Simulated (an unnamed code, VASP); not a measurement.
**One calculation of MnO2, two programs**

INCAR

```
SYSTEM = MnO2
ALGO = Normal
EDIFF = 1E-6
ENCUT = 1340
GGA_COMPAT = .FALSE.
ISIF = 2
ISMEAR = 0
ISPIN = 2
LASPH = .TRUE.
LCHARG = .FALSE.
LDAU = .TRUE.
LDAUJ = 0 0
LDAUL = 2 -1
LDAUPRINT = 1
LDAUTYPE = 2
LDAUU = 4 0
LMAXMIX = 4
LORBIT = 11
LREAL = .FALSE.
LWAVE = .FALSE.
MAGMOM = 3 0 0
NBANDS = 24
NELM = 200
PREC = Accurate
SIGMA = 0.05
```

KPOINTS

```
k-points
0
G
  7 7 7
  0 0 0
```

The input POSCAR:

```
MnO2
1.0
    0.0000000000      2.3128744900      2.3128744900
    2.3128744900      0.0000000000      2.3128744900
    2.3128744900      2.3128744900      0.0000000000
Mn O
1 2
Direct
    0.0000000000      0.0000000000      0.0000000000
    0.2500000000      0.2500000000      0.2500000000
    0.7500000000      0.7500000000      0.7500000000
```

Input for the unnamed code:

```yaml
crystal:
  lattice:
    - [0.0, 2.31287449, 2.31287449]
    - [2.31287449, 0.0, 2.31287449]
    - [2.31287449, 2.31287449, 0.0]
  atoms:
    - { symbol: Mn, position: [0.0, 0.0, 0.0], spin: 3.0 }
    - { symbol: O, position: [0.25, 0.25, 0.25] }
    - { symbol: O, position: [0.75, 0.75, 0.75] }
basis:
  ecutwfc: 420
  ecutrho_ratio: 4
kpoints:
  mp_grid: { grid: [7, 7, 7] }
hamiltonian:
  xc: lda
  hubbard: { sites: [{ site: 0, l: d, u_eff: 4.0 }] }
scf:
  occupations: { method: gaussian, width: 0.05 }
  lower_state_search: "off"
  max_iter: 150
output:
  forces: true
  stress: true
  eigenvalues: true
  populations: true
  hubbard: { sites: [{ site: 0, l: d }] }
magnetization:
  spin_polarized: true
```

Alike in both runs: task single point; functional LDA; k mesh 7 × 7 × 7; occupations gaussian, width 0.05 eV; collinear spin; Hubbard terms Mn d U = 4.0 eV.

```csv
,VASP,unnamed code
version,VASP 6.6.1,unnamed code
potentials or method,"VASP PAW LDA potentials, release 64 (Mn_sv, O_h)","scalar-relativistic, plane waves, PAW"
plane-wave cutoff (eV),1340,420
valence electrons in the cell,27,27
```

|  | VASP | unnamed code | unnamed code less VASP |
| --- | --- | --- | --- |
| gap on the k mesh at the Fermi level (eV) | none | none | - |
| pressure (GPa) | 15.2 | 18.4 | +3.11 |
| net moment per atom (μB) | 1.00 | 1.00 | 0.000 |
| size of the moment on the site where the two differ most (μB) | 3.40 | 3.20 | -0.199 |

LDA's correlation is that of Perdew and Zunger in VASP and of Perdew and Wang (1992) in the unnamed code. Site moments also hang on the region over which each program counts them. The programs project onto different local orbitals, so the same U acts differently, and such runs can settle in different states. A gap of «none» marks a metal or a gap that the smearing closes. The unnamed code's warnings: filled band counts differ across k points.

Time and hardware:

|  | unnamed code | VASP |
| --- | --- | --- |
| wall time | 3.2 s | not given |
| run on | 2 threads | 1 core |
| processor | Arm Neoverse N1 | Intel Xeon 6975P-C (Granite Rapids) |
| launch command | `dft run input.yaml --threads 2 --pin off --max-ram 3072MiB --backend cpu --events-out ev --progress --plain --runs-dir out` | `mpirun -np 1 vasp_std > vasp.out` |

Each time is that of a single run on a host shared with other jobs, which can slow it. A run may also have computed things that aren't shown. The unnamed code was a development build. These times show the scale of the cost.
